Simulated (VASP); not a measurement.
# TiAl (P-6m2) in VASP: notebook

TiAl is run at these levels: r2SCAN; tasks: single point.

Program: VASP 6.6.1. These are calculated values, not measurements. Logs are shortened: lines on timing, memory, paths and dates and some standing lists are left out, and cuts for length are marked.

## Step 1: The cell of the first run

The structure is hexagonal, space group P-6m2 (No. 187). The conventional cell has a = 2.869 Å, b = 2.869 Å, c = 4.657 Å, α = 90.00°, β = 90.00°, γ = 120.00°. Within 3.8 Å of Ti (site symmetry -6m2) lie 6 Al at 2.86 Å and 6 Ti at 2.87 Å. Al (site symmetry -6m2) has 6 Ti at 2.86 Å and 6 Al at 2.87 Å within 3.8 Å.

## Step 2: Single point, r2SCAN (strain +0.0050 x Voigt [0, 0, 1, 0, 0, 0])

POSCAR

```
TiAl
1.0
    2.8685970543      0.0000000000      0.0000000000
   -1.4342985271      2.4842779222      0.0000000000
    0.0000000000      0.0000000000      4.6570369027
Ti Al
1 1
Direct
    0.0000000000      0.0000000000      0.0000000000
    0.3333333333      0.6666666667      0.5000000000
```

INCAR.step1

```
ALGO     = Normal         # electronic algorithm
EDIFF    = 1E-4           # SCF threshold, eV
ENCUT    = 520            # plane-wave cutoff, eV
GGA      = PE             # functional
ISMEAR   = 0              # smearing method
LASPH    = True           # aspherical terms in the spheres
LCHARG   = False          # write CHGCAR
LREAL    = False          # projectors in reciprocal space
LWAVE    = True           # write WAVECAR
NBANDS   = 14             # bands
NELM     = 60             # most SCF steps
PREC     = Accurate       # precision mode
SIGMA    = 0.15           # smearing width, eV
```

INCAR.step2

```
ALGO     = Normal         # electronic algorithm
EDIFF    = 1E-6           # SCF threshold, eV
ENCUT    = 520            # plane-wave cutoff, eV
ISIF     = 2              # what is computed and relaxed
ISMEAR   = 0              # smearing method
ISTART   = 1            
LASPH    = True           # aspherical terms in the spheres
LCHARG   = False          # write CHGCAR
LMIXTAU  = True         
LREAL    = False          # projectors in reciprocal space
LWAVE    = False          # write WAVECAR
METAGGA  = R2SCAN         # meta-GGA
NBANDS   = 14             # bands
NELM     = 60             # most SCF steps
PREC     = Accurate       # precision mode
SIGMA    = 0.15           # smearing width, eV
```

KPOINTS

```
k-points
0
Gamma
  24 24 14
```

Potentials or basis: VASP PAW PBE potentials, release 64 (Ti_sv, Al).

Command:

```
$ cat potpaw_PBE.64/Ti_sv/POTCAR potpaw_PBE.64/Al/POTCAR > POTCAR
$ cp INCAR.step1 INCAR
$ mpirun -np 1 vasp_std > vasp.out
$ cp INCAR.step2 INCAR
$ mpirun -np 1 vasp_std > vasp.out
```

OUTCAR:

```text
EDIFF = 1E-6
   ENCUT = 520
   ISIF = 2
   ISMEAR = 0
   ISTART = 1
   LASPH = True
   LREAL = False
   METAGGA = R2SCAN
   NELM = 60
   PREC = Accurate

 ion  position               nearest neighbor table
   1  0.000  0.000  0.000-   2 2.86   2 2.86   2 2.86   2 2.86   2 2.86   2 2.86
   2  0.333  0.667  0.500-   1 2.86   1 2.86   1 2.86   1 2.86   1 2.86   1 2.86

  LATTYP: Found a hexagonal cell.
 ALAT       =     2.8685970543
 C/A-ratio  =     1.6234545370

  Lattice vectors:

 A1 = (   2.8685970543,   0.0000000000,   0.0000000000)
 A2 = (  -1.4342985271,   2.4842779222,   0.0000000000)
 A3 = (   0.0000000000,   0.0000000000,   4.6570369027)

Analysis of symmetry for initial positions (statically):
=====================================================================
 Subroutine PRICEL returns:
 Original cell was already a primitive cell.

 Routine SETGRP: Setting up the symmetry group for a
 hexagonal supercell.

 Subroutine GETGRP returns: Found 12 space group operations
 (whereof 12 operations were pure point group operations)
 out of a pool of 24 trial point group operations.

The static configuration has the point symmetry D_3h.

Analysis of symmetry for dynamics (positions and initial velocities):
=====================================================================
 Subroutine PRICEL returns:
 Original cell was already a primitive cell.

 Routine SETGRP: Setting up the symmetry group for a
 hexagonal supercell.

 Subroutine GETGRP returns: Found 12 space group operations
 (whereof 12 operations were pure point group operations)
 out of a pool of 24 trial point group operations.

The dynamic configuration has the point symmetry D_3h.

 Subroutine INISYM returns: Found 12 space group operations
 (whereof 12 operations are pure point group operations),
 and found     1 'primitive' translations

----------------------------------------------------------------------------------------

                                     Primitive cell

  volume of cell :      33.1879

  direct lattice vectors                    reciprocal lattice vectors
     2.868597054  0.000000000  0.000000000     0.348602464  0.201265726  0.000000000
    -1.434298527  2.484277922  0.000000000     0.000000000  0.402531452  0.000000000
     0.000000000  0.000000000  4.657036903     0.000000000  0.000000000  0.214728812

  length of vectors
     2.868597054  2.868597054  4.657036903     0.402531452  0.402531452  0.214728812

  position of ions in fractional coordinates (direct lattice)
     0.000000000  0.000000000  0.000000000
     0.333333333  0.666666667  0.500000000

  ion indices of the primitive-cell ions
   primitive index   ion index
                 1           1
                 2           2

----------------------------------------------------------------------------------------

 KPOINTS: k-points

Automatic generation of k-mesh.
 Grid dimensions read from file:
 generate k-points for:   24   24   14

 Generating k-lattice:

  Cartesian coordinates                     Fractional coordinates (reciprocal lattice)
     0.014525103  0.008386072  0.000000000     0.041666667 -0.000000000  0.000000000
     0.000000000  0.016772144  0.000000000     0.000000000  0.041666667  0.000000000
     0.000000000  0.000000000  0.015337772     0.000000000  0.000000000  0.071428571

  Length of vectors
     0.016772144  0.016772144  0.015337772

  Shift w.r.t. Gamma in fractional coordinates (k-lattice)
     0.000000000  0.000000000  0.000000000

 Subroutine IBZKPT returns following result:
 ===========================================

 Found    488 irreducible k-points:

 Following reciprocal coordinates:
            Coordinates               Weight
  0.000000  0.000000  0.000000      1.000000
  0.041667  0.000000  0.000000      6.000000
  0.083333  0.000000  0.000000      6.000000
  0.125000  0.000000  0.000000      6.000000
  0.166667  0.000000  0.000000      6.000000
  0.208333 -0.000000  0.000000      6.000000
[... 16 lines left out ...]
  0.416667  0.041667  0.000000     12.000000
  0.458333  0.041667  0.000000     12.000000
 [... further k-points ...]
   k-points           NKPTS =    488   k-points in BZ     NKDIM =    488   number of bands    NBANDS=     14
   number of dos      NEDOS =    301   number of ions     NIONS =      2
   total plane-waves  NPLWV =  20736
   dimension x,y,z NGX =    24 NGY =   24 NGZ =   36
   dimension x,y,z NGXF=    48 NGYF=   48 NGZF=   72
   ions per type =               1   1
   NGX,Y,Z   is equivalent  to a cutoff of  13.91, 13.91, 12.85 a.u.
   NGXF,Y,Z  is equivalent  to a cutoff of  27.82, 27.82, 25.70 a.u.
 SYSTEM =  unknown system
   PREC   = accura    normal or accurate (medium, high low for compatibility)
   ISTART =      1    job   : 0-new  1-cont  2-samecut
   ICHARG =      0    charge: 1-file 2-atom 10-const
   ISPIN  =      1    spin polarized calculation?
   LNONCOLLINEAR =      F non collinear calculations
   LSORBIT =      F    spin-orbit coupling
   LASPH  =      T    aspherical Exc in radial PAW
   ENCUT  =  520.0 eV  38.22 Ry    6.18 a.u.   5.33  5.33  8.66*2*pi/ulx,y,z
   NELM   =     60;   NELMIN=  2; NELMDL=  0     # of ELM steps
   EDIFF  = 0.1E-05   stopping-criterion for ELM
   LREAL  =      F    real-space projection
   EDIFFG = 0.1E-04   stopping-criterion for IOM
   NSW    =      0    number of steps for IOM
   IBRION =     -1    ionic relax: 0-MD 1-quasi-New 2-CG
   NFREE  =      0    steps in history (QN), initial steepest desc. (CG)
   ISIF   =      2    stress and relaxation
   ISYM   =      2    0-nonsym 1-usesym 2-fastsym
   POTIM  = 0.5000    time-step for ionic-motion
   TEBEG  =    0.0;   TEEND  =   0.0 temperature during run
   PSTRESS=    0.0 pullay stress
   NELECT =      15.0000    total number of electrons
   NUPDOWN=      -1.0000    fix difference up-down
   EMIN   =  10.00;   EMAX   =-10.00  energy-range for DOS
   EFERMI =   0.00;   METHOD = LEGACY
   ISMEAR =     0;   SIGMA  =   0.15  broadening in eV -4-tet -1-fermi 0-gaus
   EFERMI_NEDOS =   21; number of points for ismear=-14 and -15
   IALGO  =     38    algorithm
   IMIX   =      4    mixing-type and parameters
     AMIX     =   0.40;   BMIX     =  1.00
     AMIX_MAG =   1.60;   BMIX_MAG =  1.00
  volume/ion in A,a.u.               =      16.59       111.98
  Fermi-wavevector in a.u.,A,eV,Ry     =   1.256354  2.374165 21.475790  1.578426
  Thomas-Fermi vector in A             =   2.390066
   LORBIT       =      0    0 simple, 1 ext, 2 COOP (PROOUT), +10 PAW based schemes
   METAGGA = R2SCAN    functional components
   LHFCALC =     F    Hartree Fock is set to
   AEXX    =    0.0000 exact exchange contribution
   IVDW    =     0    specifies the selected vdW correction
   LEPSILON=     F    determine dielectric tensor
   LRPA    =     F    only Hartree local field effects (RPA)
 non-spin polarized calculation
 Gauss-broadening in eV      SIGMA  =   0.15
  energy-cutoff  :      520.00
  volume of cell :       33.19
 maximum number of plane-waves:       917
 NGX is ok and might be reduce to    24

 number of electron      15.0000002 magnetization

 Free energy of the ion-electron system (eV)
  ---------------------------------------------------
  ext. energy  EPLUGINS =         0.00000000
  ---------------------------------------------------
  free energy    TOTEN  =       -20.24738101 eV

  energy without entropy =      -20.22053001  energy(sigma->0) =      -20.23395551

 E-fermi :   7.8717     XC(G=0): -11.7639

 val. band max:        7.8679735880   @ k =   0.2500   0.2500   0.4286
 cond. band min:       7.8720622193   @ k =   0.1667   0.0000   0.5000
 fundamental gap:      0.0040886314
 Fermi energy:         7.8716542572

 k-point     1 :       0.0000    0.0000    0.0000
  band No.  band energies     occupation
      1     -50.9816      2.00000
      2     -26.2585      2.00000
      3     -25.8276      2.00000
      4     -25.8275      2.00000
      5      -1.5891      2.00000
      6       5.4575      2.00000
      7       5.8212      2.00000
      8       9.3064      0.00000
      9       9.3064      0.00000
     10      10.9330      0.00000
     11      10.9330      0.00000
     12      12.1606      0.00000
     13      21.5126      0.00000
     14      21.5126      0.00000

 k-point     2 :       0.0417    0.0000    0.0000
  band No.  band energies     occupation
      1     -50.9799      2.00000
      2     -26.2568      2.00000
      3     -25.8381      2.00000
      4     -25.8299      2.00000
      5      -1.5433      2.00000
      6       5.5064      2.00000
      7       5.8295      2.00000
      8       9.2601      0.00000
      9       9.3430      0.00000
     10      10.9202      0.00000
     11      10.9409      0.00000
     12      12.1711      0.00000
     13      20.6328      0.00000
     14      21.0075      0.00000

 k-point     3 :       0.0833    0.0000    0.0000
  band No.  band energies     occupation
      1     -50.9750      2.00000
      2     -26.2519      2.00000
      3     -25.8690      2.00000
      4     -25.8368      2.00000
      5      -1.4065      2.00000
      6       5.6499      2.00000
      7       5.8541      2.00000
      8       9.1282      0.00000
      9       9.4515      0.00000
     10      10.8831      0.00000
     11      10.9657      0.00000
     12      12.2015      0.00000
     13      19.1999      0.00000
     14      20.2736      0.00000
[... 324 lines left out ...]
 k-point    23 :       0.4167    0.0417    0.0000
  band No.  band energies     occupation
      1     -50.8851      2.00000
      2     -26.4032      2.00000
      3     -26.1633      2.00000
      4     -25.9658      2.00000
      5       3.0776      2.00000
      6       5.7690      2.00000
      7       6.3275      2.00000
      8       6.9947      2.00000
      9      10.1536      0.00000
     10      11.6960      0.00000
     11      12.1478      0.00000
     12      12.1905      0.00000
     13      13.5002      0.00000
     14      15.8819      0.00000

 k-point    24 :       0.4583    0.0417    0.0000
  band No.  band energies     occupation
      1     -50.8817      2.00000
      2     -26.4225      2.00000
      3     -26.1599      2.00000
      4     -25.9705      2.00000
      5       3.8016      2.00000
      6       5.0594      2.00000
      7       6.3467      2.00000
      8       6.9028      2.00000
      9      10.1262      0.00000
     10      11.8561      0.00000
     11      12.2012      0.00000
     12      12.2970      0.00000
     13      13.6487      0.00000
     14      15.7929      0.00000

 [... further k-points ...]

------------------------ aborting loop because EDIFF is reached ----------------------------------------

  FORCE on cell =-STRESS in cart. coord.  units (eV):
  Direction    XX          YY          ZZ          XY          YZ          ZX
  --------------------------------------------------------------------------------------
  -------------------------------------------------------------------------------------
  Total       -0.0361909     -0.0361909     -0.2542503     -0.0000000      0.0000000      0.0000000
  in kB       -1.7471505     -1.7471505    -12.2741853     -0.0000000      0.0000000      0.0000000
  external PRESSURE =      -5.2561621 kB  Pullay stress =       0.0000000 kB

 VOLUME and BASIS-vectors are now :
 -----------------------------------------------------------------------------
  energy-cutoff  :      520.00
  volume of cell :       33.19
      direct lattice vectors                 reciprocal lattice vectors
     2.868597054  0.000000000  0.000000000     0.348602464  0.201265726  0.000000000
    -1.434298527  2.484277922  0.000000000     0.000000000  0.402531452  0.000000000
     0.000000000  0.000000000  4.657036903     0.000000000  0.000000000  0.214728812

 POSITION                                       TOTAL-FORCE (eV/Angst)
 -----------------------------------------------------------------------------------
      0.00000      0.00000      0.00000        -0.000000      0.000000      0.000000
     -0.00000      1.65619      2.32852         0.000000     -0.000000      0.000000
 -----------------------------------------------------------------------------------
    total drift:                               -0.000001      0.000001      0.000000

  FREE ENERGIE OF THE ION-ELECTRON SYSTEM (eV)
  ---------------------------------------------------
  free  energy   TOTEN  =       -20.2473810139 eV

  energy  without entropy=      -20.2205300108  energy(sigma->0) =      -20.23395551
```

Wall time 8.8 min (1 thread of Intel Xeon 8259CL, shared host); peak memory 0.36 GiB.

What came out:

```
Free energy            : -20.2474 eV
Pressure               : -0.5 GPa
Band gap on the k mesh : zero (an odd number of electrons rules out a gap without spin polarisation)
```

Levels at points of the mesh, in eV from the Fermi level:
| k point | band 6 | band 7 | band 8 | band 9 | band 10 | band 11 |
| --- | --- | --- | --- | --- | --- | --- |
| (0.00, 0.00, 0.00) | -2.41 | -2.05 | 1.43 | 1.43 | 3.06 | 3.06 |
| (0.50, 0.00, 0.00) | -3.01 | -1.54 | -1.00 | 2.36 | 4.20 | 4.30 |
| (0.00, 0.00, 0.50) | -5.63 | -0.41 | 1.45 | 1.45 | 2.98 | 2.98 |
| (0.50, 0.00, 0.50) | -2.56 | -1.91 | 0.40 | 1.07 | 2.15 | 3.30 |

Caveat: the cell differs from its parent crystal (strain +0.0050 x Voigt [0, 0, 1, 0, 0, 0]); the PAW data sets were made with another functional, which shifts forces and pressure a little.

(Continued in part 2 of 2.)
